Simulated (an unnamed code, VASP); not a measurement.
**One calculation of Ni, two programs**

The input INCAR:

```
SYSTEM = Ni
ALGO     = Normal         ! electronic algorithm
EDIFF    = 1E-6           ! SCF threshold, eV
ENCUT    = 520            ! plane-wave cutoff, eV
GGA      = PE             ! functional
ISIF     = 2              ! what is computed and relaxed
ISMEAR   = 0              ! smearing method
ISPIN    = 2              ! spin polarisation
LASPH    = .TRUE.         ! aspherical terms in the spheres
LCHARG   = .TRUE.         ! write CHGCAR
LELF     = .TRUE.         ! ELF
LMAXMIX  = 4              ! l up to which the mixer works
LORBIT   = 11             ! projections on sites
LREAL    = .FALSE.        ! projectors in reciprocal space
LVHAR    = .TRUE.       
LWAVE    = .FALSE.        ! write WAVECAR
MAGMOM   = 0.64           ! initial moments
NBANDS   = 15             ! bands
NELM     = 150            ! most SCF steps
PREC     = Accurate       ! precision mode
SIGMA    = 0.1            ! smearing width, eV
```

Contents of KPOINTS:

```
k-points
0
G
  22 22 22
  0 0 0
```

Contents of POSCAR:

```
Ni
1.0
   -1.4277024687      1.4277024687      1.4277024687
    1.4277024687     -1.4277024687      1.4277024687
    1.4277024687      1.4277024687     -1.4277024687
Ni
1
Direct
    0.0000000000      0.0000000000      0.0000000000
```

Input for the unnamed code:

```yaml
crystal:
  lattice:
    - [-1.4277024687, 1.4277024687, 1.4277024687]
    - [1.4277024687, -1.4277024687, 1.4277024687]
    - [1.4277024687, 1.4277024687, -1.4277024687]
  atoms:
    - { symbol: Ni, position: [0.0, 0.0, 0.0], spin: 0.64 }
basis:
  ecutwfc: 420
kpoints:
  mp_grid: { grid: [22, 22, 22] }
hamiltonian:
  xc: pbe
scf:
  occupations: { method: gaussian, width: 0.1 }
output:
  forces: true
  stress: true
  eigenvalues: true
  populations: true
magnetization:
  spin_polarized: true
```

Alike in both runs: task single point; functional PBE; k mesh 22 × 22 × 22; occupations gaussian, width 0.1 eV; collinear spin.

|  | VASP | unnamed code |
| --- | --- | --- |
| version | VASP 6.6.1 | unnamed code |
| potentials or method | VASP PAW PBE potentials, release 64 (Ni) | scalar-relativistic, plane waves, PAW |
| plane-wave cutoff (eV) | 520 | 420 |
| valence electrons in the cell | 10 | 18 |

The unnamed code gave:

- gap on the k mesh at the Fermi level (eV): none
- pressure (GPa): -9.7
- net moment per atom (μB): 0.58
- size of the moment on the site where the two differ most (μB): 0.62

Problem. Which values does VASP return?

Solution. gap on the k mesh at the Fermi level (eV): none; pressure (GPa): -9.7; net moment per atom (μB): 0.57; size of the moment on the site where the two differ most (μB): 0.58.

Site moments also hang on the region over which each program counts them. A gap of «none» marks a metal or a gap that the smearing closes. With one functional, cell and mesh, what is left measures potentials, basis and numerics. VASP's potentials hold 10 valence electrons a cell and the unnamed code's 18, so a difference there can come from the potentials and not from the codes.

How long it took:

|  | unnamed code | VASP |
| --- | --- | --- |
| wall time | 10 s | not given |
| run on | 1 thread | 1 core |
| processor | Arm Neoverse V2 | Intel Xeon 6975P-C (Granite Rapids) |
| launch command | `dft run input.yaml --threads 1 --pin off --max-ram 2560MiB --backend cpu --events-out ev --progress --plain --runs-dir out` | `mpirun -np 1 vasp_std > vasp.out` |

Each time is that of a single run on a host shared with other jobs, which can slow it. A run may also have computed things that aren't shown. The unnamed code was a development build.
